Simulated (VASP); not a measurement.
Write the native input for VASP 6.6.1 that does the following.

- Task: single point
- Functional: PBE
- Potentials or basis: VASP PAW PBE potentials, release 64 (Al, Si, Se)
- Cutoff: 520 eV
- k mesh: 10 × 10 × 10
- Occupations: gaussian, width 0.1 eV
- Spin: no spin polarisation
- Dipole correction: no
- Further INCAR settings: ALGO = Normal; EDIFF = 1e-06; NBANDS = 28

The structure of Al3SiSe4 lies in POSCAR:

```
Al3SiSe4
1.0
   -2.7360814577      2.7360814577      5.4561407662
    2.7360814577     -2.7360814577      5.4561407662
    2.7360814577      2.7360814577     -5.4561407662
Al Si Se
3 1 4
Direct
    0.7500000000      0.2500000000      0.5000000000
    0.0000000000      0.0000000000      0.0000000000
    0.2500000000      0.7500000000      0.5000000000
    0.5000000000      0.5000000000      0.0000000000
    0.5000000000      0.0000000000      0.5000000000
    0.7522503905      0.7522503905      0.0000000000
    0.0000000000      0.5000000000      0.5000000000
    0.2477496095      0.2477496095      0.0000000000
```

One way to write it, as run:

INCAR

```
SYSTEM = Al3SiSe4
PREC = Accurate ; ENCUT = 520
EDIFF = 1E-6 ; ISMEAR = 0
SIGMA = 0.1 ; LREAL = .FALSE.
LASPH = .TRUE. ; NELM = 60
ALGO = Normal ; ISIF = 2
LWAVE = .FALSE. ; LCHARG = .FALSE.
GGA = PE ; NBANDS = 28
```

KPOINTS

```
regular mesh
0
G
  10 10 10
  0 0 0
```

Potentials or basis: VASP PAW PBE potentials, release 64 (Al, Si, Se).

Launch:

```console
$ cat potpaw_PBE.64/Al/POTCAR potpaw_PBE.64/Si/POTCAR potpaw_PBE.64/Se/POTCAR > POTCAR
$ mpirun -np 1 vasp_std > vasp.out
```

Results of the run:

```yaml
Pressure: 0.0 GPa
Largest_force: 0.007 eV/Å
Band_gap_on_the_k_mesh: zero (an odd number of electrons rules out a gap without spin polarisation)
```

Caveat: an odd number of electrons without spin polarisation forces a metal; a magnetic or distorted state may lie lower.

Run time: 7.8 min on 1 thread of Intel(R) Xeon(R) 6975P-C (Granite Rapids), on a shared host, peak memory 0.61 GiB.
